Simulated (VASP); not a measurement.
# Mn (P6_3/mmc) in VASP: notebook

Mn is run at these levels: PBEsol; tasks: single point.

Everything below comes from runs of VASP 6.6.1. Logs are shortened: lines on timing, memory, paths and dates and some standing lists are left out, and cuts for length are marked.

## 1. The cell of the first run

Symmetry: P6_3/mmc, No. 194, hexagonal system. Conventional cell: a = 2.420 Å, b = 2.420 Å, c = 3.910 Å, α = 90.00°, β = 90.00°, γ = 120.00°. Within 3.2 Å of Mn (site symmetry -6m2) lie 12 Mn at 2.40 to 2.42 Å.

This isn't the form of Mn at room conditions, which is a 58-atom cubic cell.

## 2. Single point, PBEsol (9.92 Å³/atom)

Contents of INCAR:

```
PREC     = Accurate       # precision mode
ENCUT    = 520            # plane-wave cutoff, eV
EDIFF    = 1E-7           # SCF threshold, eV
ISMEAR   = -1             # smearing method
SIGMA    = 0.1            # smearing width, eV
LREAL    = F              # projectors in reciprocal space
LASPH    = T              # aspherical terms in the spheres
NELM     = 60             # most SCF steps
ALGO     = Normal         # electronic algorithm
ISIF     = 2              # what is computed and relaxed
LWAVE    = F              # write WAVECAR
LCHARG   = T              # write CHGCAR
GGA      = PS             # functional
LELF     = T              # ELF
LVHAR    = T            
NBANDS   = 20             # bands
```

Contents of KPOINTS:

```
regular mesh
0
Gamma
  17 17 9
```

Contents of POSCAR:

```
Mn
1.0
    2.4203502978      0.0000000000      0.0000000000
   -1.2101751489      2.0960848440      0.0000000000
    0.0000000000      0.0000000000      3.9098768878
Mn
2
Direct
    0.3333333333      0.6666666667      0.2500000000
    0.6666666667      0.3333333333      0.7500000000
```

Potentials or basis: VASP PAW PBE potentials, release 64 (Mn_pv).

The run is started by

```console
$ cat potpaw_PBE.64/Mn_pv/POTCAR > POTCAR
$ mpirun -np 1 vasp_std > vasp.out
```

OUTCAR:

```text
PREC = Accurate
   ENCUT = 520
   EDIFF = 1E-7
   ISMEAR = -1
   LREAL = F
   LASPH = T
   NELM = 60
   ISIF = 2
   GGA = PS

 ion  position               nearest neighbor table
   1  0.333  0.667  0.250-   2 2.40   2 2.40   2 2.40   2 2.40   2 2.40   2 2.40
   2  0.667  0.333  0.750-   1 2.40   1 2.40   1 2.40   1 2.40   1 2.40   1 2.40

  LATTYP: Found a hexagonal cell.
 ALAT       =     2.4203502978
 C/A-ratio  =     1.6154177729

  Lattice vectors:

 A1 = (   2.4203502978,   0.0000000000,   0.0000000000)
 A2 = (  -1.2101751489,   2.0960848440,   0.0000000000)
 A3 = (   0.0000000000,   0.0000000000,   3.9098768878)

Analysis of symmetry for initial positions (statically):
=====================================================================
 Subroutine PRICEL returns:
 Original cell was already a primitive cell.

 Routine SETGRP: Setting up the symmetry group for a
 hexagonal supercell.

 Subroutine GETGRP returns: Found 24 space group operations
 (whereof 12 operations were pure point group operations)
 out of a pool of 24 trial point group operations.

The static configuration has the point symmetry D_3d.
 The point group associated with its full space group is D_6h.

Analysis of symmetry for dynamics (positions and initial velocities):
=====================================================================
 Subroutine PRICEL returns:
 Original cell was already a primitive cell.

 Routine SETGRP: Setting up the symmetry group for a
 hexagonal supercell.

 Subroutine GETGRP returns: Found 24 space group operations
 (whereof 12 operations were pure point group operations)
 out of a pool of 24 trial point group operations.

The dynamic configuration has the point symmetry D_3d.
 The point group associated with its full space group is D_6h.

 Subroutine INISYM returns: Found 24 space group operations
 (whereof 12 operations are pure point group operations),
 and found     1 'primitive' translations

----------------------------------------------------------------------------------------

                                     Primitive cell

  volume of cell :      19.8358

  direct lattice vectors                    reciprocal lattice vectors
     2.420350298  0.000000000  0.000000000     0.413163335  0.238539962  0.000000000
    -1.210175149  2.096084844  0.000000000     0.000000000  0.477079925  0.000000000
     0.000000000  0.000000000  3.909876888     0.000000000  0.000000000  0.255762529

[... 79 lines left out ...]
   LSORBIT =      F    spin-orbit coupling
   LASPH  =      T    aspherical Exc in radial PAW
   ENCUT  =  520.0 eV  38.22 Ry    6.18 a.u.   4.50  4.50  7.27*2*pi/ulx,y,z
   NELM   =     60;   NELMIN=  2; NELMDL= -5     # of ELM steps
   EDIFF  = 0.1E-06   stopping-criterion for ELM
   LREAL  =      F    real-space projection
   EDIFFG = 0.1E-05   stopping-criterion for IOM
   NSW    =      0    number of steps for IOM
   IBRION =     -1    ionic relax: 0-MD 1-quasi-New 2-CG
   NFREE  =      0    steps in history (QN), initial steepest desc. (CG)
   ISIF   =      2    stress and relaxation
   ISYM   =      2    0-nonsym 1-usesym 2-fastsym
   POTIM  = 0.5000    time-step for ionic-motion
   TEBEG  =    0.0;   TEEND  =   0.0 temperature during run
   PSTRESS=    0.0 pullay stress
   NELECT =      26.0000    total number of electrons
   NUPDOWN=      -1.0000    fix difference up-down
   EMIN   =  10.00;   EMAX   =-10.00  energy-range for DOS
   EFERMI =   0.00;   METHOD = LEGACY
   ISMEAR =    -1;   SIGMA  =   0.10  broadening in eV -4-tet -1-fermi 0-gaus
   EFERMI_NEDOS =   21; number of points for ismear=-14 and -15
   IALGO  =     38    algorithm
   IMIX   =      4    mixing-type and parameters
     AMIX     =   0.40;   BMIX     =  1.00
     AMIX_MAG =   1.60;   BMIX_MAG =  1.00
  volume/ion in A,a.u.               =       9.92        66.93
  Fermi-wavevector in a.u.,A,eV,Ry     =   1.791634  3.385697 43.674039  3.209951
  Thomas-Fermi vector in A             =   2.854161
   LORBIT       =      0    0 simple, 1 ext, 2 COOP (PROOUT), +10 PAW based schemes
   GGA     = PS    functional components
   LHFCALC =     F    Hartree Fock is set to
   AEXX    =    0.0000 exact exchange contribution
   IVDW    =     0    specifies the selected vdW correction
   LEPSILON=     F    determine dielectric tensor
   LRPA    =     F    only Hartree local field effects (RPA)
 non-spin polarized calculation
  energy-cutoff  :      520.00
  volume of cell :       19.84
 maximum number of plane-waves:       553
 NGX is ok and might be reduce to    18
   NGX =  9   NGY =  9   NGZ = 15

 number of electron      25.9999998 magnetization

 Free energy of the ion-electron system (eV)
  ---------------------------------------------------
  ext. energy  EPLUGINS =         0.00000000
  ---------------------------------------------------
  free energy    TOTEN  =       -19.42527609 eV

  energy without entropy =      -19.34099628  energy(sigma->0) =      -19.38313618

 E-fermi :  11.3767     XC(G=0): -14.6843

 val. band max:       11.3735104516   @ k =   0.1176   0.0000   0.1111
 cond. band min:      11.3799282481   @ k =   0.1765   0.0588   0.1111
 fundamental gap:      0.0064177965
 Fermi energy:        11.3766528024

 k-point     1 :       0.0000    0.0000    0.0000
  band No.  band energies     occupation
      1     -36.8970      2.00000
      2     -36.0331      2.00000
      3     -36.0331      2.00000
      4     -35.8974      2.00000
      5     -35.8974      2.00000
      6     -35.8770      2.00000
[... 541 lines left out ...]
     19      21.8420      0.00000
     20      26.2892      0.00000

 [... further k-points ...]

------------------------ aborting loop because EDIFF is reached ----------------------------------------

  FORCE on cell =-STRESS in cart. coord.  units (eV):
  Direction    XX          YY          ZZ          XY          YZ          ZX
  --------------------------------------------------------------------------------------
  -------------------------------------------------------------------------------------
  Total        1.7113789      1.7113789      1.6811921     -0.0000000      0.0000000      0.0000000
  in kB      138.2313617    138.2313617    135.7931143     -0.0000000      0.0000000      0.0000000
  external PRESSURE =     137.4186126 kB  Pullay stress =       0.0000000 kB

 VOLUME and BASIS-vectors are now :
 -----------------------------------------------------------------------------
  energy-cutoff  :      520.00
  volume of cell :       19.84
      direct lattice vectors                 reciprocal lattice vectors
     2.420350298  0.000000000  0.000000000     0.413163335  0.238539962  0.000000000
    -1.210175149  2.096084844  0.000000000     0.000000000  0.477079925  0.000000000
     0.000000000  0.000000000  3.909876888     0.000000000  0.000000000  0.255762529

 POSITION                                       TOTAL-FORCE (eV/Angst)
 -----------------------------------------------------------------------------------
     -0.00000      1.39739      0.97747        -0.000000     -0.000000      0.000000
      1.21018      0.69869      2.93241         0.000000      0.000000      0.000000
 -----------------------------------------------------------------------------------
    total drift:                                0.000000     -0.000000      0.000000

  FREE ENERGIE OF THE ION-ELECTRON SYSTEM (eV)
  ---------------------------------------------------
  free  energy   TOTEN  =       -19.4252760870 eV

  energy  without entropy=      -19.3409962806  energy(sigma->0) =      -19.38313618
```

OSZICAR:

```text
N       E                     dE             d eps       ncg     rms          rms(c)
DAV:   1     0.244041210447E+03    0.24404E+03   -0.15615E+04  6696   0.187E+03
DAV:   2    -0.137529856027E+02   -0.25779E+03   -0.24966E+03  6620   0.461E+02
DAV:   3    -0.229239611793E+02   -0.91710E+01   -0.90904E+01  7044   0.102E+02
DAV:   4    -0.230114037505E+02   -0.87443E-01   -0.87433E-01  7160   0.994E+00
DAV:   5    -0.230130678181E+02   -0.16641E-02   -0.16641E-02  7132   0.139E+00    0.217E+01
DAV:   6    -0.195321792443E+02    0.34809E+01   -0.15394E+01  6884   0.531E+01    0.245E+00
DAV:   7    -0.194517527751E+02    0.80426E-01   -0.44821E-01  6948   0.899E+00    0.102E+00
DAV:   8    -0.194258875484E+02    0.25865E-01   -0.64903E-03  7176   0.102E+00    0.217E-01
DAV:   9    -0.194252729946E+02    0.61455E-03   -0.13491E-03  6980   0.453E-01    0.362E-02
DAV:  10    -0.194252794663E+02   -0.64717E-05   -0.21009E-05  7204   0.519E-02    0.860E-03
DAV:  11    -0.194252770489E+02    0.24173E-05   -0.20832E-06  7144   0.190E-02    0.281E-03
DAV:  12    -0.194252760003E+02    0.10487E-05   -0.66096E-08  3956   0.343E-03    0.394E-04
DAV:  13    -0.194252760870E+02   -0.86765E-07   -0.66467E-09  3496   0.103E-03
   1 F= -.19425276E+02 E0= -.19383136E+02  d E =-.842798E-01
```

stdout:

```text
POSCAR found type information on POSCAR Mn
 POSCAR found :  1 types and       2 ions
 scaLAPACK will be used
 -----------------------------------------------------------------------------
|                                                                             |
|                                                                             |
|     You enforced a specific xc type in the INCAR file but a different       |
|     I HOPE YOU KNOW WHAT YOU ARE DOING!                                     |
|                                                                             |
 -----------------------------------------------------------------------------

 LDA part: xc-table for (Slater+PW92), standard interpolation
 POSCAR, INCAR and KPOINTS ok, starting setup
 FFT: planning ... GRIDC
 FFT: planning ... GRID_SOFT
 FFT: planning ... GRID
 WAVECAR not read
 entering main loop
```

Run time: 92 s. Hardware: 1 thread of Intel Xeon 8259CL, shared host; peak memory 0.17 GiB.

What came out:

* Free energy: -19.4253 eV
* Pressure: 13.7 GPa
* Band gap on the k mesh: zero (bands 13 and 14 overlap by 2.20 eV)

Caveat: the cell stands under pressure; the PAW data sets were made with another functional, which shifts forces and pressure a little; the run has no spin polarisation. Spin polarisation is off, so any magnetic state and its effect on volume and gap are missing.

(Continued in part 2 of 2.)
